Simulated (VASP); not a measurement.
A run of VASP 6.6.1 is set up as follows.

File INCAR:

```
PREC = Accurate
ENCUT = 600
EDIFF = 1E-6
ISMEAR = 0
SIGMA = 0.1
LREAL = False
LASPH = True
NELM = 100
ALGO = Fast
ISIF = 3
LWAVE = False
LCHARG = False
GGA = PE
IBRION = 2
NSW = 90
EDIFFG = -0.04
```

KPOINTS

```
regular mesh
0
Gamma
  4 4 4
```

File POSCAR:

```
Ta4Ti
1.0
    4.3548986200      0.0000000000      0.0000000000
    0.0000000000      4.3548986200      0.0000000000
    0.0000000000      0.0000000000      4.3548986200
Ti Ta
1 4
Direct
    0.5000000000      0.5000000000      0.5000000000
    0.0000000000      0.0000000000      0.0000000000
    0.5000000000      0.5000000000      0.0000000000
    0.5000000000      0.0000000000      0.5000000000
    0.0000000000      0.5000000000      0.5000000000
```

Potentials or basis: VASP PAW PBE potentials, release 64 (Ti_sv, Ta_pv).

Launch:

```console
$ cat potpaw_PBE.64/Ti_sv/POTCAR potpaw_PBE.64/Ta_pv/POTCAR > POTCAR
$ mpirun -np 1 vasp_std > vasp.out
```

Problem. What does it give for the band gap on the k mesh?

Solution. Zero (bands 28 and 29 overlap by 0.43 eV).

Problem. Predict the relaxed volume.

Solution. 20.24 Å³/atom.

Problem. Estimate the space group after relaxing (to 0.1 Å).

Solution. Pm-3m (No. 221).

Final structure:
```
Ti Ta
1.0
     4.65985    0.00000    0.00000
     0.00000    4.65985    0.00000
     0.00000    0.00000    4.65985
Ti Ta
1 4
Direct
  0.50000 0.50000 0.50000
  0.00000 0.00000 0.00000
  0.50000 0.50000 0.00000
  0.50000 0.00000 0.50000
  0.00000 0.50000 0.50000
```

Caveat: the k points lie up to 0.34 Å⁻¹ apart in the final cell; the volume moved by over 15 % at a fixed basis, so the end points are rough; spin-orbit coupling is left out, which moves the levels of the heavy elements.

The PBE cell relaxation behind this (5 atoms in its input) took 30 min on one MPI rank of Intel Xeon 8259CL. The host was shared with other jobs.
